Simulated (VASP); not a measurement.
Input of a VASP 6.6.1 run:

INCAR

```
PREC = Accurate
ENCUT = 520
EDIFF = 1E-6
ISMEAR = 0
SIGMA = 0.01
LREAL = F
LASPH = T
NELM = 80
ALGO = Normal
ISIF = 2
LWAVE = F
LCHARG = F
GGA = PS
IVDW = 12
NBANDS = 33
```

The input KPOINTS:

```
regular mesh
0
Gamma
  6 6 4
```

File POSCAR:

```
TiO2
1.0
    2.7060340000     -2.7066550000      0.0000000000
    2.7060340000      2.7066550000      0.0000000000
   -2.6335310000      0.0000000000      4.7966370000
Ti O
2 4
Direct
    0.1341100000      0.8658900000      0.2500000000
    0.8658900000      0.1341100000      0.7500000000
    0.3312210000      0.0887550000      0.6671490000
    0.6687790000      0.9112450000      0.3328510000
    0.9112450000      0.6687790000      0.8328510000
    0.0887550000      0.3312210000      0.1671490000
```

Potentials or basis: VASP PAW PBE potentials, release 64 (Ti_sv, O).

Command:

```sh
$ cat potpaw_PBE.64/Ti_sv/POTCAR potpaw_PBE.64/O/POTCAR > POTCAR
$ mpirun -np 1 vasp_std > vasp.out
```

Q: What does it give for the dispersion energy per atom?

A: -0.190 eV.

Q: What does it give for the pressure?

A: -9.5 GPa.

Q: Estimate the largest force.

A: 0.217 eV/Å.

Stress tensor (GPa, compression positive):
```
-9.56  0.00 -0.35
 0.00 -9.59  0.00
-0.35  0.00 -9.33
```

Caveat: three body term missing; the cell stands under tension; the PAW data sets were made with another functional, which shifts forces and pressure a little.

Cost: the PBEsol+D3(BJ) single point behind this (6 atoms in its input) needed 2.4 min on one MPI rank of AMD EPYC 7R43 (Zen 3). The host was shared with other jobs.
